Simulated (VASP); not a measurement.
# Cs2Hg2F5 (a cell with a defect) in VASP: notebook, part 2 of 2

VASP 6.6.1. The steps go on from the part before.

## (3) Single point, PBE

INCAR

```
  PREC = Accurate
  ENCUT = 520
  EDIFF = 1E-6
  ISMEAR = -1
  SIGMA = 0.1
  LREAL = False
  LASPH = True
  NELM = 120
  ALGO = Normal
  ISIF = 2
  LWAVE = False
  LCHARG = True
  GGA = PE
  LELF = True
  LVHAR = True
  NBANDS = 48
  GGA_COMPAT = False
```

KPOINTS

```
Automatic mesh
0
Gamma
  3 3 2
```

POSCAR

```
Cs2Hg2F5
1.0
    4.6127240000      0.0000000000      0.0000000000
    0.0000000000      4.6127240000      0.0000000000
    0.0000000000      0.0000000000      9.2254480000
Cs Hg F
2 2 5
Direct
    0.0005792673      0.0180435682      0.0220478182
    0.0005816520      0.0062217033      0.4924547838
    0.5005790505      0.5350599776      0.2551872820
    0.5005818688      0.4168669099      0.7578310560
    0.0005820856      0.5070799814      0.2560293007
    0.5005931419      0.0352715662      0.2593539089
    0.5005831695      0.5867574128      0.0112395626
    0.0005814352      0.4648023597      0.7572528727
    0.5005784001      0.5552959596      0.5005623575
```

Potentials or basis: VASP PAW PBE potentials, release 64 (Cs_sv, Hg, F).

Command:

```sh
> cat potpaw_PBE.64/Cs_sv/POTCAR potpaw_PBE.64/Hg/POTCAR potpaw_PBE.64/F/POTCAR > POTCAR
> mpirun -np 1 vasp_std > vasp.out
```

OUTCAR:

```text
PREC = Accurate
   ENCUT = 520
   EDIFF = 1E-6
   ISMEAR = -1
   LREAL = False
   LASPH = True
   NELM = 120
   ISIF = 2
   GGA = PE

 ion  position               nearest neighbor table
   1  0.001  0.018  0.022-
   2  0.001  0.006  0.492-
   3  0.501  0.535  0.255-   7 2.26   9 2.27   6 2.31   6 2.31   5 2.31   5 2.31
   4  0.501  0.417  0.758-   8 2.32   8 2.32   9 2.46   7 2.47
   5  0.001  0.507  0.256-   3 2.31   3 2.31
   6  0.501  0.035  0.259-   3 2.31   3 2.31
   7  0.501  0.587  0.011-   3 2.26   4 2.47
   8  0.001  0.465  0.757-   4 2.32   4 2.32
   9  0.501  0.555  0.501-   3 2.27   4 2.46

  LATTYP: Found a simple tetragonal cell.
 ALAT       =     4.6127240000
 C/A-ratio  =     2.0000000000

  Lattice vectors:

 A1 = (   4.6127240000,   0.0000000000,   0.0000000000)
 A2 = (   0.0000000000,   4.6127240000,   0.0000000000)
 A3 = (   0.0000000000,   0.0000000000,   9.2254480000)

Analysis of symmetry for initial positions (statically):
=====================================================================
[... 177 lines left out ...]

 k-point     1 :       0.0000    0.0000    0.0000
  band No.  band energies     occupation
      1     -21.8535      2.00000
      2     -21.7625      2.00000
      3     -21.5460      2.00000
      4     -21.4192      2.00000
      5     -21.3638      2.00000
      6     -19.7822      2.00000
[... 499 lines left out ...]
     47       7.6590      0.00000
     48       7.9212      0.00000

------------------------ aborting loop because EDIFF is reached ----------------------------------------

  FORCE on cell =-STRESS in cart. coord.  units (eV):
  Direction    XX          YY          ZZ          XY          YZ          ZX
  --------------------------------------------------------------------------------------
  -------------------------------------------------------------------------------------
  Total        4.9817137      2.2419168      4.2834481      0.0000524      0.1439999      0.0000300
  in kB       40.6618321     18.2990129     34.9624363      0.0004281      1.1753589      0.0002447
  external PRESSURE =      31.3077604 kB  Pullay stress =       0.0000000 kB

 VOLUME and BASIS-vectors are now :
 -----------------------------------------------------------------------------
  energy-cutoff  :      520.00
  volume of cell :      196.29
      direct lattice vectors                 reciprocal lattice vectors
     4.612724000  0.000000000  0.000000000     0.216791640  0.000000000  0.000000000
     0.000000000  4.612724000  0.000000000     0.000000000  0.216791640  0.000000000
     0.000000000  0.000000000  9.225448000     0.000000000  0.000000000  0.108395820

 POSITION                                       TOTAL-FORCE (eV/Angst)
 -----------------------------------------------------------------------------------
      0.00267      0.08323      0.20340         0.000096     -0.016154      0.016280
      0.00268      0.02870      4.54312         0.000060      0.012262     -0.008351
      2.30903      2.46808      2.35422         0.000174     -0.068107      0.024195
      2.30905      1.92289      6.99133         0.000104     -0.015239     -0.013262
      0.00269      2.33902      2.36199        -0.000132     -0.000455     -0.010221
      2.30910      0.16270      2.39266        -0.000167      0.046997     -0.001884
      2.30905      2.70655      0.10369        -0.000117      0.015910     -0.053656
      0.00268      2.14400      6.98600         0.000031     -0.020014      0.000473
      2.30903      2.56143      4.61791        -0.000050      0.044800      0.046425
 -----------------------------------------------------------------------------------
    total drift:                               -0.001015      0.000062      0.000283

  FREE ENERGIE OF THE ION-ELECTRON SYSTEM (eV)
  ---------------------------------------------------
  free  energy   TOTEN  =       -27.7614185897 eV

  energy  without entropy=      -27.7022441183  energy(sigma->0) =      -27.73183135
```

OSZICAR:

```text
N       E                     dE             d eps       ncg     rms          rms(c)
DAV:   1     0.633059737325E+03    0.63306E+03   -0.39137E+04   960   0.148E+03
DAV:   2     0.162696452990E+02   -0.61679E+03   -0.59513E+03  1136   0.351E+02
DAV:   3    -0.326901387930E+02   -0.48960E+02   -0.48644E+02  1144   0.104E+02
DAV:   4    -0.332262337161E+02   -0.53609E+00   -0.53520E+00  1120   0.119E+01
DAV:   5    -0.332322288872E+02   -0.59952E-02   -0.59944E-02  1096   0.116E+00    0.160E+01
DAV:   6    -0.278130382765E+02    0.54192E+01   -0.19897E+01  1272   0.356E+01    0.108E+01
DAV:   7    -0.279070260993E+02   -0.93988E-01   -0.34788E+00  1056   0.917E+00    0.793E+00
DAV:   8    -0.278323516413E+02    0.74674E-01   -0.10675E+00  1120   0.605E+00    0.190E+00
DAV:   9    -0.277568611965E+02    0.75490E-01   -0.28156E-01  1432   0.406E+00    0.431E-01
DAV:  10    -0.277601348272E+02   -0.32736E-02   -0.40237E-02  1080   0.104E+00    0.304E-01
DAV:  11    -0.277605956313E+02   -0.46080E-03   -0.11723E-03  1120   0.250E-01    0.147E-01
DAV:  12    -0.277613667030E+02   -0.77107E-03   -0.13143E-03  1048   0.237E-01    0.435E-02
DAV:  13    -0.277613847229E+02   -0.18020E-04   -0.13798E-04  1112   0.709E-02    0.231E-02
DAV:  14    -0.277614124714E+02   -0.27749E-04   -0.55136E-05  1048   0.407E-02    0.149E-02
DAV:  15    -0.277614181088E+02   -0.56374E-05   -0.13653E-05  1080   0.216E-02    0.782E-03
DAV:  16    -0.277614185897E+02   -0.48080E-06   -0.24931E-06   904   0.103E-02
   1 F= -.27761419E+02 E0= -.27731831E+02  d E =-.591745E-01
```

stdout:

```text
POSCAR found type information on POSCAR CsHgF
 POSCAR found :  3 types and       9 ions
 scaLAPACK will be used
 LDA part: xc-table for (Slater+PW92), standard interpolation
 POSCAR, INCAR and KPOINTS ok, starting setup
 FFT: planning ... GRIDC
 FFT: planning ... GRID_SOFT
 FFT: planning ... GRID
 WAVECAR not read
 entering main loop
```

Run time: 2.1 min. Hardware: 1 thread of Intel Xeon 8481C, shared host; peak memory 0.32 GiB.

What came out:

| Item | Value |
| --- | --- |
| Free energy | -27.7614 eV |
| Pressure | 3.1 GPa |
| Largest force | 0.072 eV/Å |
| Band gap on the k mesh | zero (an odd number of electrons rules out a gap without spin polarisation) |

Forces on the atoms (eV/Å):
```
Cs   0.000 -0.016  0.016
Cs   0.000  0.012 -0.008
Hg   0.000 -0.068  0.024
Hg   0.000 -0.015 -0.013
F    0.000  0.000 -0.010
F    0.000  0.047 -0.002
F    0.000  0.016 -0.054
F    0.000 -0.020  0.000
F    0.000  0.045  0.046
```

Stress tensor (GPa, compression positive):
```
4.07 0.00 0.00
0.00 1.83 0.12
0.00 0.12 3.50
```

Caveat: the k points lie up to 0.45 Å⁻¹ apart, too coarse for converged energies and pressures of a metal; spin-orbit coupling is left out, which moves the levels of the heavy elements; an odd number of electrons without spin polarisation forces a metal; a magnetic or distorted state may lie lower.
